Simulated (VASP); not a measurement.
Here is a VASP 6.6.1 calculation.

The input INCAR:

```
SYSTEM = PtAuS
PREC     = Accurate       ! precision mode
ENCUT    = 400            ! plane-wave cutoff, eV
EDIFF    = 1E-6           ! SCF threshold, eV
ISMEAR   = -1             ! smearing method
SIGMA    = 0.1            ! smearing width, eV
LREAL    = .FALSE.        ! projectors in reciprocal space
LASPH    = .TRUE.         ! aspherical terms in the spheres
NELM     = 120            ! most SCF steps
ALGO     = Normal         ! electronic algorithm
ISIF     = 2              ! what is computed and relaxed
LWAVE    = .FALSE.        ! write WAVECAR
LCHARG   = .FALSE.        ! write CHGCAR
GGA      = PS             ! functional
NBANDS   = 36             ! bands
GGA_COMPAT= .FALSE.
```

KPOINTS

```
Automatic mesh
0
G
  3 3 3
  0 0 0
```

Contents of POSCAR:

```
PtAuS
1.0
    2.8007530000      3.4876130000      0.0000000000
    2.8007530000     -3.4876130000      0.0000000000
    0.0000000000      0.0000000000     -5.7934360000
Au Pt S
2 2 2
Direct
    0.3813583057      0.6293431021      0.7279999296
    0.5774558854      0.3443976304      0.2588988642
    0.0085540559      0.0265425770      0.0157255556
    0.0302581497      0.0014840282      0.4967399312
    0.6613744654      0.2721976846      0.7430290073
    0.3554878989      0.7185889654      0.2616090003
```

Potentials or basis: VASP PAW PBE potentials, release 64 (Au, Pt, S).

Run with:

```sh
$ cat potpaw_PBE.64/Au/POTCAR potpaw_PBE.64/Pt/POTCAR potpaw_PBE.64/S/POTCAR > POTCAR
$ mpirun -np 1 vasp_std > vasp.out
```

Question: Predict the largest force.

Answer: 4.932 eV/Å.

Question: Predict the pressure.

Answer: -7.7 GPa.

Stress tensor (GPa, compression positive):
```
-6.23 -3.97  0.25
-3.97 -7.33 -0.66
 0.25 -0.66 -9.39
```

Caveat: the k points lie up to 0.48 Å⁻¹ apart, too coarse for converged energies and pressures of a metal; the PAW data sets were made with another functional, which shifts forces and pressure a little.

The PBEsol single point behind this (6 atoms in its input) took 56 s on one MPI rank of Intel Xeon 8481C. The host was shared with other jobs, which can slow a run.
